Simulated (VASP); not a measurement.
# PbS (P6_3/mmc) in VASP: a series of runs, part 2 of 3

VASP 6.6.1. The steps go on from the part before.

### 4 Single point, PBE

File INCAR:

```
SYSTEM = PbS
  ALGO = Normal
  EDIFF = 1E-6
  ENCUT = 500
  GGA = PE
  GGA_COMPAT = .FALSE.
  ISIF = 2
  ISMEAR = 0
  LASPH = .TRUE.
  LCHARG = .TRUE.
  LELF = .TRUE.
  LREAL = .FALSE.
  LVHAR = .TRUE.
  LWAVE = .FALSE.
  NBANDS = 28
  NELM = 120
  PREC = Accurate
  SIGMA = 0.01
```

File KPOINTS:

```
k-points
0
G
  6 6 2
  0 0 0
```

File POSCAR:

```
PbS
1.0
    4.9970879580      0.0000000000      0.0000000000
   -2.4985439790      4.3276051166      0.0000000000
    0.0000000000      0.0000000000      5.9970707097
Pb S
2 2
Direct
    0.3333333333      0.6666666667      0.2500000000
    0.6666666667      0.3333333333      0.7500000000
    0.6666666667      0.3333333333      0.2500000000
    0.3333333333      0.6666666667      0.7500000000
```

Potentials or basis: VASP PAW PBE potentials, release 64 (Pb_d, S).

The run is started by

```sh
$ cat potpaw_PBE.64/Pb_d/POTCAR potpaw_PBE.64/S/POTCAR > POTCAR
$ mpirun -np 1 vasp_std > vasp.out
```

OUTCAR:

```text
SYSTEM = PbS
   EDIFF = 1E-6
   ENCUT = 500
   GGA = PE
   ISIF = 2
   ISMEAR = 0
   LASPH = .TRUE.
   LREAL = .FALSE.
   NELM = 120
   PREC = Accurate

 ion  position               nearest neighbor table
   1  0.333  0.667  0.250-   3 2.89   3 2.89   3 2.89   4 3.00   4 3.00
   2  0.667  0.333  0.750-   4 2.89   4 2.89   4 2.89   3 3.00   3 3.00
   3  0.667  0.333  0.250-   1 2.89   1 2.89   1 2.89   2 3.00   2 3.00
   4  0.333  0.667  0.750-   2 2.89   2 2.89   2 2.89   1 3.00   1 3.00

  LATTYP: Found a hexagonal cell.
 ALAT       =     4.9970879580
 C/A-ratio  =     1.2001130979

  Lattice vectors:

 A1 = (   4.9970879580,   0.0000000000,   0.0000000000)
 A2 = (  -2.4985439790,   4.3276051166,   0.0000000000)
 A3 = (   0.0000000000,   0.0000000000,   5.9970707097)

Analysis of symmetry for initial positions (statically):
=====================================================================
 Subroutine PRICEL returns:
 Original cell was already a primitive cell.

 Routine SETGRP: Setting up the symmetry group for a
 hexagonal supercell.

 Subroutine GETGRP returns: Found 24 space group operations
 (whereof 12 operations were pure point group operations)
 out of a pool of 24 trial point group operations.

The static configuration has the point symmetry D_3d.
 The point group associated with its full space group is D_6h.

Analysis of symmetry for dynamics (positions and initial velocities):
=====================================================================
 Subroutine PRICEL returns:
 Original cell was already a primitive cell.

 Routine SETGRP: Setting up the symmetry group for a
 hexagonal supercell.

 Subroutine GETGRP returns: Found 24 space group operations
 (whereof 12 operations were pure point group operations)
[... 110 lines left out ...]
   EFERMI =   0.00;   METHOD = LEGACY
   ISMEAR =     0;   SIGMA  =   0.01  broadening in eV -4-tet -1-fermi 0-gaus
   EFERMI_NEDOS =   21; number of points for ismear=-14 and -15
   IALGO  =     38    algorithm
   IMIX   =      4    mixing-type and parameters
     AMIX     =   0.40;   BMIX     =  1.00
     AMIX_MAG =   1.60;   BMIX_MAG =  1.00
  volume/ion in A,a.u.               =      32.42       218.80
  Fermi-wavevector in a.u.,A,eV,Ry     =   1.106098  2.090222 16.646082  1.223453
  Thomas-Fermi vector in A             =   2.242594
   LORBIT       =      0    0 simple, 1 ext, 2 COOP (PROOUT), +10 PAW based schemes
   GGA     = PE    functional components
   LHFCALC =     F    Hartree Fock is set to
   AEXX    =    0.0000 exact exchange contribution
   IVDW    =     0    specifies the selected vdW correction
   LEPSILON=     F    determine dielectric tensor
   LRPA    =     F    only Hartree local field effects (RPA)
 non-spin polarized calculation
 Gauss-broadening in eV      SIGMA  =   0.01
  energy-cutoff  :      500.00
  volume of cell :      129.69
 maximum number of plane-waves:      3308
   NGX = 19   NGY = 19   NGZ = 21

 number of electron      40.0000005 magnetization

 Free energy of the ion-electron system (eV)
  ---------------------------------------------------
  ext. energy  EPLUGINS =         0.00000000
  ---------------------------------------------------
  free energy    TOTEN  =       -16.87256156 eV

  energy without entropy =      -16.87256156  energy(sigma->0) =      -16.87256156

 E-fermi :   3.8245     XC(G=0):  -8.3926

 val. band max:        3.7423270217   @ k =   0.3333   0.3333   0.5000
 cond. band min:       5.1351262767   @ k =   0.3333   0.3333   0.5000
 fundamental gap:      1.3927992550
 Fermi energy:         3.8245061813

 k-point     1 :       0.0000    0.0000    0.0000
  band No.  band energies     occupation
      1     -13.0742      2.00000
      2     -12.9763      2.00000
      3     -12.9763      2.00000
      4     -12.9572      2.00000
      5     -12.9538      2.00000
      6     -12.9538      2.00000
[... 423 lines left out ...]
     27      10.5157      0.00000
     28      10.5157      0.00000

------------------------ aborting loop because EDIFF is reached ----------------------------------------

  FORCE on cell =-STRESS in cart. coord.  units (eV):
  Direction    XX          YY          ZZ          XY          YZ          ZX
  --------------------------------------------------------------------------------------
  -------------------------------------------------------------------------------------
  Total        0.0438747      0.0438747      3.5529358      0.0000000      0.0000000      0.0000000
  in kB        0.5420273      0.5420273     43.8928880      0.0000000      0.0000000      0.0000000
  external PRESSURE =      14.9923142 kB  Pullay stress =       0.0000000 kB

 VOLUME and BASIS-vectors are now :
 -----------------------------------------------------------------------------
  energy-cutoff  :      500.00
  volume of cell :      129.69
      direct lattice vectors                 reciprocal lattice vectors
     4.997087958  0.000000000  0.000000000     0.200116550  0.115537344  0.000000000
    -2.498543979  4.327605117  0.000000000     0.000000000  0.231074688  0.000000000
     0.000000000  0.000000000  5.997070710     0.000000000  0.000000000  0.166748076

 POSITION                                       TOTAL-FORCE (eV/Angst)
 -----------------------------------------------------------------------------------
     -0.00000      2.88507      1.49927        -0.000000      0.000000     -0.000000
      2.49854      1.44254      4.49780         0.000000     -0.000000      0.000000
      2.49854      1.44254      1.49927         0.000000     -0.000000      0.000000
     -0.00000      2.88507      4.49780        -0.000000      0.000000      0.000000
 -----------------------------------------------------------------------------------
    total drift:                                0.000000      0.000000      0.000000

  FREE ENERGIE OF THE ION-ELECTRON SYSTEM (eV)
  ---------------------------------------------------
  free  energy   TOTEN  =       -16.8725615554 eV

  energy  without entropy=      -16.8725615554  energy(sigma->0) =      -16.87256156
```

OSZICAR:

```text
N       E                     dE             d eps       ncg     rms          rms(c)
DAV:   1     0.411018820885E+03    0.41102E+03   -0.18316E+04   784   0.141E+03
DAV:   2     0.287880305364E+02   -0.38223E+03   -0.37003E+03   808   0.380E+02
DAV:   3    -0.159954660347E+02   -0.44783E+02   -0.43111E+02  1028   0.149E+02
DAV:   4    -0.180746946718E+02   -0.20792E+01   -0.20710E+01   928   0.360E+01
DAV:   5    -0.181628819338E+02   -0.88187E-01   -0.88177E-01  1028   0.746E+00    0.660E+00
DAV:   6    -0.168506369387E+02    0.13122E+01   -0.33309E+00  1088   0.104E+01    0.422E+00
DAV:   7    -0.168622221656E+02   -0.11585E-01   -0.56052E-01   848   0.296E+00    0.281E+00
DAV:   8    -0.168817244549E+02   -0.19502E-01   -0.11546E-01  1000   0.287E+00    0.132E+00
DAV:   9    -0.168704813628E+02    0.11243E-01   -0.35313E-02  1068   0.150E+00    0.253E-01
DAV:  10    -0.168722429517E+02   -0.17616E-02   -0.45549E-03   912   0.336E-01    0.108E-01
DAV:  11    -0.168725238716E+02   -0.28092E-03   -0.35872E-04   860   0.129E-01    0.412E-02
DAV:  12    -0.168725476919E+02   -0.23820E-04   -0.34584E-05   932   0.525E-02    0.977E-03
DAV:  13    -0.168725612077E+02   -0.13516E-04   -0.29637E-05   708   0.290E-02    0.355E-03
DAV:  14    -0.168725615554E+02   -0.34762E-06   -0.24800E-06   776   0.156E-02
   1 F= -.16872562E+02 E0= -.16872562E+02  d E =-.146706E-32
```

Wall time 66 s (1 thread of Intel Xeon 6975P-C, shared host); peak memory 0.25 GiB.

What came out:

```yaml
Free_energy: -16.8726 eV
Pressure: 1.5 GPa
Band_gap_on_the_k_mesh: 1.39 eV, direct
```

Caveat: the k points lie up to 0.52 Å⁻¹ apart; spin-orbit coupling is left out, which moves the levels of the heavy elements. A k mesh can miss the band edges.

(Continued in part 3 of 3.)
